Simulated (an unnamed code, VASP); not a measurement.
# Two plane-wave programs on Al3BN2

```
CELL_PARAMETERS angstrom
2.95556 0.00000 0.00000
0.00000 2.95556 0.00000
0.00000 0.00000 9.87985
ATOMIC_POSITIONS crystal
Al 0.00000 0.00000 0.00000
Al 0.00000 0.00000 0.71455
Al 0.00000 0.00000 0.28545
B 0.50000 0.50000 0.50000
N 0.50000 0.50000 0.84736
N 0.50000 0.50000 0.15264
```

Change from the starting cell: species swapped into the MgSc3Ru2 type (P4/mmm, No. 123).

Alike in both runs: task relaxation of cell and atoms; functional PBE; k mesh 4 × 4 × 2; occupations gaussian, width 0.15 eV; no spin polarisation.

```csv
,VASP,unnamed code
version,VASP 6.6.1,unnamed code
potentials or method,"VASP PAW PBE potentials, release 64 (Al, B, N), cutoff 600 eV","scalar-relativistic, plane waves, PAW"
valence electrons in the cell,22,22
```

The unnamed code gave:

| Item | Value |
| --- | --- |
| gap on the k mesh at the Fermi level, each at its own relaxed structure (eV) | none |
| relaxed volume (Å³/atom) | 9.48 |
| relaxed cell length with the largest relative difference (Å) | 8.348 |

Question: Which values does VASP return?

Answer: gap on the k mesh at the Fermi level, each at its own relaxed structure (eV): none; relaxed volume (Å³/atom): 9.45; relaxed cell length with the largest relative difference (Å): 8.335.

A gap of «none» marks a metal or a gap that the smearing closes.

The k mesh is coarse, so the values compare programs but aren't converged. Noted on VASP's run: the volume moved by over 15 %.

How long it took:

- unnamed code: 27 s of wall time on 1 thread of an Intel Xeon at 2.5 GHz (Skylake/Cascade Lake), started by `dft run input.yaml --threads 1 --pin off --max-ram 2560MiB --backend cpu --events-out ev --progress --plain --runs-dir out`.

Each run was timed once on a host shared with other jobs, which can slow it. The unnamed code's time covers its whole relaxation, of 9 steps. The unnamed code was a development build.
